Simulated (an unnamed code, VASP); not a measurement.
# CsCu4: VASP beside the unnamed code

```
Cs Cu
1.0
     4.51714    0.00000    0.00000
     0.00000    4.51714    0.00000
     0.00000    0.00000    4.51714
Cs Cu
1 4
Cartesian
  2.2586 2.2586 2.2586
  0.0000 2.2586 2.2586
  2.2586 2.2586 0.0000
  2.2586 0.0000 2.2586
  0.0000 0.0000 0.0000
```

Change from the starting cell: species swapped into the Fe4N type (Pm-3m, No. 221).

Alike in both runs: task relaxation of cell and atoms; functional PBE; k mesh 4 × 4 × 4; occupations gaussian, width 0.1 eV; no spin polarisation.

```csv
,VASP,unnamed code
version,VASP 6.6.1,unnamed code
potentials or method,"VASP PAW PBE potentials, release 64 (Cs_sv, Cu), cutoff 600 eV","scalar-relativistic, plane waves, PAW"
valence electrons in the cell,53,85
```

The unnamed code gave:

- gap on the k mesh at the Fermi level, each at its own relaxed structure (eV): none
- relaxed volume (Å³/atom): 32.77
- relaxed cell length with the largest relative difference (Å): 5.472

What did VASP give for the same quantities?

gap on the k mesh at the Fermi level, each at its own relaxed structure (eV): none; relaxed volume (Å³/atom): 32.40; relaxed cell length with the largest relative difference (Å): 5.452.

A gap of «none» marks a metal or a gap that the smearing closes. VASP's potentials hold 53 valence electrons a cell and the unnamed code's 85, so a difference there can come from the potentials and not from the codes.

Spin-orbit coupling is off throughout. Noted on VASP's run: the volume moved by over 15 %.

How long it took:

|  | VASP | unnamed code |
| --- | --- | --- |
| wall time | not given | 50 s |
| run on | 1 core | 1 thread |
| processor | AMD EPYC 7R43 (Zen 3) | Arm Neoverse V1 |
| launch command | `mpirun -np 1 vasp_std > vasp.out` | `dft run input.yaml --threads 1 --pin off --max-ram 2048MiB --backend cpu --events-out ev --progress --plain --runs-dir out` |

Each time is that of a single run on a shared host, so it is rough. The unnamed code's time covers its whole relaxation, of 10 steps. The unnamed code was a development build.
